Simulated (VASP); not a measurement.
# RuPt2 in VASP: a series of runs

RuPt2 is run at these levels: PBE; tasks: relaxation of cell and atoms, single point.

Program: VASP 6.6.1. These are calculated values, not measurements. Logs are shortened: lines on timing, memory, paths and dates and some standing lists are left out, and cuts for length are marked.

## (1) The cell of the first run

Symmetry: P6_3/mmc, No. 194, hexagonal system. Conventional cell: a = 2.928 Å, b = 2.928 Å, c = 10.849 Å, α = 90.00°, β = 90.00°, γ = 120.00°. Within 2.9 Å of Ru (site symmetry -6m2) lie 6 Pt at 2.22 Å. Within 2.9 Å of Pt (site symmetry 3m) lie 3 Ru at 2.22 Å and 1 Pt at 2.86 Å.

## (2) Relaxation of cell and atoms, PBE

INCAR reads:

```
ALGO = Normal
EDIFF = 1E-7
EDIFFG = -0.04
ENCUT = 600
GGA = PE
IBRION = 2
ISIF = 3
ISMEAR = 0
LASPH = True
LCHARG = False
LREAL = False
LWAVE = False
NELM = 80
NSW = 90
PREC = Accurate
SIGMA = 0.1
```

KPOINTS reads:

```
k-points
0
Gamma
  6 6 2
```

POSCAR reads:

```
RuPt2
1.0
    2.9278752500      0.0000000000      0.0000000000
   -1.4639376300      2.5356143500      0.0000000000
    0.0000000000      0.0000000000     10.8493529700
Ru Pt
2 4
Direct
    0.0000000000      0.0000000000      0.2500000000
    0.0000000000      0.0000000000      0.7500000000
    0.3333333300      0.6666666700      0.1180000000
    0.6666666700      0.3333333300      0.6180000000
    0.3333333300      0.6666666700      0.3820000000
    0.6666666700      0.3333333300      0.8820000000
```

Potentials or basis: VASP PAW PBE potentials, release 64 (Ru_pv, Pt).

Launch:

```console
$ cat potpaw_PBE.64/Ru_pv/POTCAR potpaw_PBE.64/Pt/POTCAR > POTCAR
$ mpirun -np 1 vasp_std > vasp.out
```

OUTCAR:

```text
EDIFF = 1E-7
   EDIFFG = -0.04
   ENCUT = 600
   GGA = PE
   IBRION = 2
   ISIF = 3
   ISMEAR = 0
   LASPH = True
   LREAL = False
   NELM = 80
   NSW = 90
   PREC = Accurate

 ion  position               nearest neighbor table
   1  0.000  0.000  0.250-   3 2.22   5 2.22   3 2.22   5 2.22   3 2.22   5 2.22
   2  0.000  0.000  0.750-   4 2.22   6 2.22   4 2.22   6 2.22   4 2.22   6 2.22
   3  0.333  0.667  0.118-   1 2.22   1 2.22   1 2.22   5 2.86   6 3.07   6 3.07   6 3.07
   4  0.667  0.333  0.618-   2 2.22   2 2.22   2 2.22   6 2.86   5 3.07   5 3.07   5 3.07
   5  0.333  0.667  0.382-   1 2.22   1 2.22   1 2.22   3 2.86   4 3.07   4 3.07   4 3.07
   6  0.667  0.333  0.882-   2 2.22   2 2.22   2 2.22   4 2.86   3 3.07   3 3.07   3 3.07

  LATTYP: Found a hexagonal cell.
 ALAT       =     2.9278752500
 C/A-ratio  =     3.7055379904

  Lattice vectors:

 A1 = (   2.9278752500,   0.0000000000,   0.0000000000)
 A2 = (  -1.4639376300,   2.5356143500,   0.0000000000)
 A3 = (   0.0000000000,   0.0000000000,  10.8493529700)

Analysis of symmetry for initial positions (statically):
=====================================================================
 Subroutine PRICEL returns:
 Original cell was already a primitive cell.

 Routine SETGRP: Setting up the symmetry group for a
 hexagonal supercell.

 Subroutine GETGRP returns: Found 24 space group operations
 (whereof 12 operations were pure point group operations)
 out of a pool of 24 trial point group operations.

The static configuration has the point symmetry D_3d.
 The point group associated with its full space group is D_6h.

Analysis of symmetry for dynamics (positions and initial velocities):
=====================================================================
 Subroutine PRICEL returns:
 Original cell was already a primitive cell.

 Routine SETGRP: Setting up the symmetry group for a
 hexagonal supercell.

 Subroutine GETGRP returns: Found 24 space group operations
 (whereof 12 operations were pure point group operations)
 out of a pool of 24 trial point group operations.

The dynamic configuration has the point symmetry D_3d.
 The point group associated with its full space group is D_6h.

 Subroutine INISYM returns: Found 24 space group operations
 (whereof 12 operations are pure point group operations),
 and found     1 'primitive' translations

----------------------------------------------------------------------------------------

                                     Primitive cell

  volume of cell :      80.5452

  direct lattice vectors                    reciprocal lattice vectors
     2.927875250  0.000000000  0.000000000     0.341544606  0.197190871  0.000000000
    -1.463937630  2.535614350  0.000000000     0.000000000  0.394381740  0.000000000
     0.000000000  0.000000000 10.849352970     0.000000000  0.000000000  0.092171395

  length of vectors
     2.927875250  2.927875256 10.849352970     0.394381741  0.394381740  0.092171395

  position of ions in fractional coordinates (direct lattice)
     0.000000000  0.000000000  0.250000000
     0.000000000  0.000000000  0.750000000
     0.333333330  0.666666670  0.118000000
     0.666666670  0.333333330  0.618000000
     0.333333330  0.666666670  0.382000000
     0.666666670  0.333333330  0.882000000

  ion indices of the primitive-cell ions
   primitive index   ion index
                 1           1
                 2           2
                 3           3
                 4           4
                 5           5
                 6           6

----------------------------------------------------------------------------------------

 KPOINTS: k-points

Automatic generation of k-mesh.
 Grid dimensions read from file:
 generate k-points for:    6    6    2

 Generating k-lattice:

  Cartesian coordinates                     Fractional coordinates (reciprocal lattice)
     0.056924101  0.032865145  0.000000000     0.166666667  0.000000000  0.000000000
     0.000000000  0.065730290  0.000000000     0.000000000  0.166666667  0.000000000
     0.000000000  0.000000000  0.046085698     0.000000000  0.000000000  0.500000000

  Length of vectors
     0.065730290  0.065730290  0.046085698

  Shift w.r.t. Gamma in fractional coordinates (k-lattice)
     0.000000000  0.000000000  0.000000000

 Subroutine IBZKPT returns following result:
 ===========================================

 Found     14 irreducible k-points:

 Following reciprocal coordinates:
            Coordinates               Weight
  0.000000  0.000000  0.000000      1.000000
  0.166667 -0.000000  0.000000      6.000000
  0.333333 -0.000000  0.000000      6.000000
  0.500000  0.000000  0.000000      3.000000
  0.166667  0.166667  0.000000      6.000000
  0.333333  0.166667  0.000000     12.000000
  0.333333  0.333333  0.000000      2.000000
  0.000000  0.000000  0.500000      1.000000
  0.166667 -0.000000  0.500000      6.000000
  0.333333 -0.000000  0.500000      6.000000
  0.500000  0.000000  0.500000      3.000000
  0.166667  0.166667  0.500000      6.000000
  0.333333  0.166667  0.500000     12.000000
  0.333333  0.333333  0.500000      2.000000
   k-points           NKPTS =     14   k-points in BZ     NKDIM =     14   number of bands    NBANDS=     40
   number of dos      NEDOS =    301   number of ions     NIONS =      6
   total plane-waves  NPLWV =  51840
   dimension x,y,z NGX =    24 NGY =   24 NGZ =   90
   dimension x,y,z NGXF=    48 NGYF=   48 NGZF=  180
   ions per type =               2   4
   NGX,Y,Z   is equivalent  to a cutoff of  13.63, 13.63, 13.79 a.u.
   NGXF,Y,Z  is equivalent  to a cutoff of  27.25, 27.25, 27.58 a.u.
 SYSTEM =  unknown system
   PREC   = accura    normal or accurate (medium, high low for compatibility)
   ISTART =      0    job   : 0-new  1-cont  2-samecut
   ICHARG =      2    charge: 1-file 2-atom 10-const
   ISPIN  =      1    spin polarized calculation?
   LNONCOLLINEAR =      F non collinear calculations
   LSORBIT =      F    spin-orbit coupling
   LASPH  =      T    aspherical Exc in radial PAW
   ENCUT  =  600.0 eV  44.10 Ry    6.64 a.u.   5.85  5.85 21.67*2*pi/ulx,y,z
   NELM   =     80;   NELMIN=  2; NELMDL= -5     # of ELM steps
   EDIFF  = 0.1E-06   stopping-criterion for ELM
   LREAL  =      F    real-space projection
   EDIFFG = -.4E-01   stopping-criterion for IOM
   NSW    =     90    number of steps for IOM
   IBRION =      2    ionic relax: 0-MD 1-quasi-New 2-CG
   NFREE  =      1    steps in history (QN), initial steepest desc. (CG)
   ISIF   =      3    stress and relaxation
   ISYM   =      2    0-nonsym 1-usesym 2-fastsym
   POTIM  = 0.5000    time-step for ionic-motion
   TEBEG  =    0.0;   TEEND  =   0.0 temperature during run
   PSTRESS=    0.0 pullay stress
   NELECT =      68.0000    total number of electrons
   NUPDOWN=      -1.0000    fix difference up-down
   EMIN   =  10.00;   EMAX   =-10.00  energy-range for DOS
   EFERMI =   0.00;   METHOD = LEGACY
   ISMEAR =     0;   SIGMA  =   0.10  broadening in eV -4-tet -1-fermi 0-gaus
   EFERMI_NEDOS =   21; number of points for ismear=-14 and -15
   IALGO  =     38    algorithm
   IMIX   =      4    mixing-type and parameters
     AMIX     =   0.40;   BMIX     =  1.00
     AMIX_MAG =   1.60;   BMIX_MAG =  1.00
  volume/ion in A,a.u.               =      13.42        90.59
  Fermi-wavevector in a.u.,A,eV,Ry     =   1.547265  2.923906 32.572726  2.394028
  Thomas-Fermi vector in A             =   2.652383
   LORBIT       =      0    0 simple, 1 ext, 2 COOP (PROOUT), +10 PAW based schemes
   GGA     = PE    functional components
   LHFCALC =     F    Hartree Fock is set to
   AEXX    =    0.0000 exact exchange contribution
   IVDW    =     0    specifies the selected vdW correction
   LEPSILON=     F    determine dielectric tensor
   LRPA    =     F    only Hartree local field effects (RPA)
 conjugate gradient relaxation of ions
 non-spin polarized calculation
 Gauss-broadening in eV      SIGMA  =   0.10
  energy-cutoff  :      600.00
  volume of cell :       80.55
 maximum number of plane-waves:      2701
 NGX is ok and might be reduce to    24
   NGX = 11   NGY = 11   NGZ = 43

--------------------------------------- Ionic step        1  -------------------------------------------

 number of electron      67.9999994 magnetization

 Free energy of the ion-electron system (eV)
  ---------------------------------------------------
  ext. energy  EPLUGINS =         0.00000000
  ---------------------------------------------------
  free energy    TOTEN  =       -26.82553423 eV

  energy without entropy =      -26.78515927  energy(sigma->0) =      -26.80534675

------------------------ aborting loop because EDIFF is reached ----------------------------------------

  FORCE on cell =-STRESS in cart. coord.  units (eV):
  Direction    XX          YY          ZZ          XY          YZ          ZX
  --------------------------------------------------------------------------------------
  -------------------------------------------------------------------------------------
  Total       63.2814962     63.2814964     85.6789024     -0.0000001      0.0000000     -0.0000000
  in kB     1258.7738522   1258.7738565   1704.2953872     -0.0000025      0.0000000     -0.0000000
  external PRESSURE =    1407.2810320 kB  Pullay stress =       0.0000000 kB
[... 1931 lines left out ...]
     39      13.1584      0.00000
     40      13.1584      0.00000

[... ionic steps 4 to 15 ...]

--------------------------------------- Ionic step       16  -------------------------------------------

 number of electron      68.0000006 magnetization

------------------------ aborting loop because EDIFF is reached ----------------------------------------

  FORCE on cell =-STRESS in cart. coord.  units (eV):
  Direction    XX          YY          ZZ          XY          YZ          ZX
  --------------------------------------------------------------------------------------
  -------------------------------------------------------------------------------------
  Total        0.7897982      0.7897982      0.8656627     -0.0000000      0.0000000      0.0000000
  in kB       14.1533774     14.1533774     15.5128875     -0.0000000      0.0000000      0.0000000
  external PRESSURE =      14.6065474 kB  Pullay stress =       0.0000000 kB
[... 65 lines left out ...]
  energy  without entropy=      -42.6819974017  energy(sigma->0) =      -42.70419563

--------------------------------------- Ionic step       18  -------------------------------------------

 number of electron      68.0000009 magnetization

 Free energy of the ion-electron system (eV)
  ---------------------------------------------------
  ext. energy  EPLUGINS =         0.00000000
  ---------------------------------------------------
  free energy    TOTEN  =       -42.72859986 eV

  energy without entropy =      -42.68453191  energy(sigma->0) =      -42.70656589

 E-fermi :  11.4907     XC(G=0): -13.5206

 val. band max:       11.4550108579   @ k =   0.5000   0.0000   0.0000
 cond. band min:      11.4946140086   @ k =   0.5000   0.0000   0.5000
 fundamental gap:      0.0396031507
 Fermi energy:        11.4907412904

 k-point     1 :       0.0000    0.0000    0.0000
  band No.  band energies     occupation
      1     -31.6839      2.00000
      2     -31.6834      2.00000
      3     -31.2973      2.00000
      4     -31.2973      2.00000
      5     -31.2972      2.00000
      6     -31.2972      2.00000
[... 624 lines left out ...]
  FREE ENERGIE OF THE ION-ELECTRON SYSTEM (eV)
  ---------------------------------------------------
  free  energy   TOTEN  =       -42.7285998629 eV

  energy  without entropy=      -42.6845319120  energy(sigma->0) =      -42.70656589

 reached required accuracy - stopping structural energy minimisation
```

Wall time 9.8 min (1 thread of Intel Xeon 6975P-C (Granite Rapids), shared host); peak memory 0.25 GiB.

Results:

| Item | Value |
| --- | --- |
| Free energy | -42.7286 eV |
| Relaxed volume | 14.99 Å³/atom |
| Relaxed cell | a = 2.759 Å, b = 2.759 Å, c = 13.649 Å, α = 90.00°, β = 90.00°, γ = 120.00° |
| Space group after relaxing (to 0.05 Å) | P6_3/mmc (No. 194) |
| Energy gained by relaxing | 2650.5 meV/atom |
| Ionic steps | 18 |
| Pressure after relaxing | 0.0 GPa |
| Band gap on the k mesh | zero (band 34 reaches 12.08 eV, above the bottom of band 35 at 10.29 eV) |

Step by step:
```csv
step,energy change (eV),largest force (eV/Å),pressure (GPa),volume (Å³)
1,0.0000,15.4658,140.73,80.55
2,11.6889,2.2792,-11.09,309.68
3,9.0119,2.0220,-13.43,261.42
4,6.0149,1.5862,-17.90,223.35
5,-6.5076,0.5826,-31.67,140.13
6,-12.7581,0.5959,-20.17,107.63
7,-13.2502,1.2771,9.96,93.44
8,-13.4562,0.2459,-5.81,99.06
9,-13.4765,0.4084,-3.48,98.07
10,-14.8796,0.2013,-6.96,95.20
11,-12.5381,0.9593,47.76,82.45
12,-15.6372,0.1503,-6.31,92.79
13,-15.8772,0.4343,0.42,89.71
14,-15.8856,0.3801,-1.17,90.23
15,-15.8884,0.0045,3.85,88.71
16,-15.8966,0.1814,1.46,89.41
17,-15.9009,0.0970,-0.83,90.29
18,-15.9031,0.0007,-0.01,89.96
```

Final structure:
```
CELL_PARAMETERS angstrom
2.75863 0.00000 0.00000
-1.37932 2.38904 0.00000
0.00000 0.00000 13.64948
ATOMIC_POSITIONS crystal
Ru 0.00000 0.00000 0.25000
Ru 0.00000 0.00000 0.75000
Pt 0.33333 0.66667 0.08741
Pt 0.66667 0.33333 0.58741
Pt 0.33333 0.66667 0.41259
Pt 0.66667 0.33333 0.91259
```

Caveat: the k points lie up to 0.44 Å⁻¹ apart in the final cell; spin-orbit coupling is left out, which moves the levels of the heavy elements.

## (3) Single point, PBE, collinear spin, ferromagnetic start

This run uses another cell than the first one, of 15.01 Å³/atom, 1.118 times its volume.

INCAR reads:

```
ALGO     = Normal         # electronic algorithm
EDIFF    = 1E-6           # SCF threshold, eV
ENCUT    = 520            # plane-wave cutoff, eV
GGA      = PE             # functional
ISIF     = 2              # what is computed and relaxed
ISMEAR   = 0              # smearing method
ISPIN    = 2              # spin polarisation
LASPH    = T              # aspherical terms in the spheres
LCHARG   = F              # write CHGCAR
LMAXMIX  = 4              # l up to which the mixer works
LORBIT   = 11             # projections on sites
LREAL    = F              # projectors in reciprocal space
LWAVE    = F              # write WAVECAR
MAGMOM   = 1 1 0 0 0 0    # initial moments
NBANDS   = 47             # bands
NELM     = 150            # most SCF steps
PREC     = Accurate       # precision mode
SIGMA    = 0.1            # smearing width, eV
```

KPOINTS is that of step 2.

POSCAR reads:

```
RuPt2
1.0
    2.7589269419      0.0000000000      0.0000000000
   -1.3794634709      2.3893008189      0.0000000000
    0.0000000000      0.0000000000     13.6659298959
Ru Pt
2 4
Direct
    0.0000000000      0.0000000000      0.2500000000
    0.0000000000      0.0000000000      0.7500000000
    0.3333333333      0.6666666667      0.0874321038
    0.6666666667      0.3333333333      0.5874321038
    0.3333333333      0.6666666667      0.4125678962
    0.6666666667      0.3333333333      0.9125678962
```

Potentials or basis: VASP PAW PBE potentials, release 64 (Ru_pv, Pt).

Launch:

```console
$ cat potpaw_PBE.64/Ru_pv/POTCAR potpaw_PBE.64/Pt/POTCAR > POTCAR
$ mpirun -np 1 vasp_std > vasp.out
```

It took 79 s on 1 thread of Intel Xeon 6975P-C (Granite Rapids), shared host; peak memory 0.32 GiB.

It converged, with:

```
Free energy                                           : -42.7403 eV
Pressure                                              : -0.4 GPa
Band gap on the k mesh                                : zero (filled and empty bands overlap)
Net moment                                            : 0.00 μB per cell
Valence electrons inside the program's atomic spheres : Ru 12.49; Pt 9.30
```

Levels at points of the mesh, in eV from the Fermi level:
Spin up:
```
           k point  band 30  band 31  band 32  band 33  band 34  band 35  band 36  band 37  band 38  band 39
(0.00, 0.00, 0.00)    -1.99    -1.99    -1.65    -1.65    -1.19    -1.19    -0.71    -0.71    -0.30     0.10
(0.50, 0.00, 0.00)    -0.03     0.01     0.02     0.06     0.59     1.32     1.33     1.65     1.82     1.91
(0.00, 0.00, 0.50)    -1.82    -1.82    -1.82    -1.29    -1.29    -0.96    -0.96    -0.96    -0.96     0.29
(0.50, 0.00, 0.50)     0.01     0.25     0.25     0.29     0.29     0.98     0.98     1.32     1.32     2.68
```
Spin down:
```csv
k point,band 30,band 31,band 32,band 33,band 34,band 35,band 36,band 37,band 38,band 39
"(0.00, 0.00, 0.00)",-1.99,-1.99,-1.65,-1.65,-1.19,-1.19,-0.71,-0.71,-0.30,0.10
"(0.50, 0.00, 0.00)",-0.03,0.01,0.02,0.06,0.59,1.32,1.33,1.65,1.82,1.91
"(0.00, 0.00, 0.50)",-1.82,-1.82,-1.82,-1.29,-1.29,-0.96,-0.96,-0.96,-0.96,0.29
"(0.50, 0.00, 0.50)",0.01,0.25,0.25,0.29,0.29,0.98,0.98,1.32,1.32,2.68
```

Caveat: the k points lie up to 0.44 Å⁻¹ apart; spin-orbit coupling is left out, which moves the levels of the heavy elements.

## (4) Single point, PBE (volume scaled by 0.88, then relaxed in part)

INCAR reads:

```
SYSTEM = RuPt2
PREC = Accurate
ENCUT = 520
EDIFF = 1E-6
ISMEAR = 0
SIGMA = 0.1
LREAL = .FALSE.
LASPH = .TRUE.
NELM = 60
ALGO = Fast
ISIF = 2
LWAVE = .FALSE.
LCHARG = .FALSE.
GGA = PE
NBANDS = 43
```

KPOINTS reads:

```
regular mesh
0
G
  18 18 4
  0 0 0
```

POSCAR reads:

```
RuPt2
1.0
    2.6588498948      0.0000000000      0.0000000000
   -1.3294249474      2.3026315537      0.0000000000
    0.0000000000      0.0000000000     12.9686465103
Ru Pt
2 4
Direct
    0.0000000000      0.0000000000      0.2500000000
    0.0000000000      0.0000000000      0.7500000000
    0.3333333333      0.6666666667      0.0867110862
    0.6666666667      0.3333333333      0.5867110862
    0.3333333333      0.6666666667      0.4132889138
    0.6666666667      0.3333333333      0.9132889138
```

Launch:

```console
$ cat potpaw_PBE.64/Ru_pv/POTCAR potpaw_PBE.64/Pt/POTCAR > POTCAR
$ mpirun -np 1 vasp_std > vasp.out
```

Wall time 2.9 min (1 thread of Intel Xeon 6975P-C (Granite Rapids), shared host); peak memory 0.41 GiB.

Results (log left out):

- Free energy: -41.2534 eV
- Pressure: 46.8 GPa
- Largest force: 0.009 eV/Å
- Band gap on the k mesh: zero (band 34 reaches 14.80 eV, above the bottom of band 35 at 12.56 eV)

Forces on the atoms (eV/Å):
```
Ru   0.000  0.000  0.000
Ru   0.000  0.000  0.000
Pt   0.000  0.000 -0.009
Pt   0.000  0.000 -0.009
Pt   0.000  0.000  0.009
Pt   0.000  0.000  0.009
```

Stress tensor (GPa, compression positive):
```
46.79  0.00  0.00
 0.00 46.79  0.00
 0.00  0.00 46.92
```

Levels at points of the mesh, in eV from the Fermi level:
```csv
k point,band 31,band 32,band 33,band 34,band 35,band 36,band 37,band 38
"(0.00, 0.00, 0.00)",-2.42,-2.01,-2.01,-1.38,-1.38,-0.74,-0.74,-0.46
"(0.50, 0.00, 0.00)",0.06,0.07,0.13,0.86,1.65,1.67,1.91,1.98
"(0.00, 0.00, 0.50)",-2.19,-2.19,-1.53,-1.53,-1.10,-1.10,-1.10,-1.10
"(0.50, 0.00, 0.50)",0.27,0.27,0.44,0.44,1.00,1.00,1.66,1.66
```

Caveat: the cell differs from its parent crystal (volume scaled by 0.88, then relaxed in part); spin-orbit coupling is left out, which moves the levels of the heavy elements.

(Continued in part 2 of 2.)
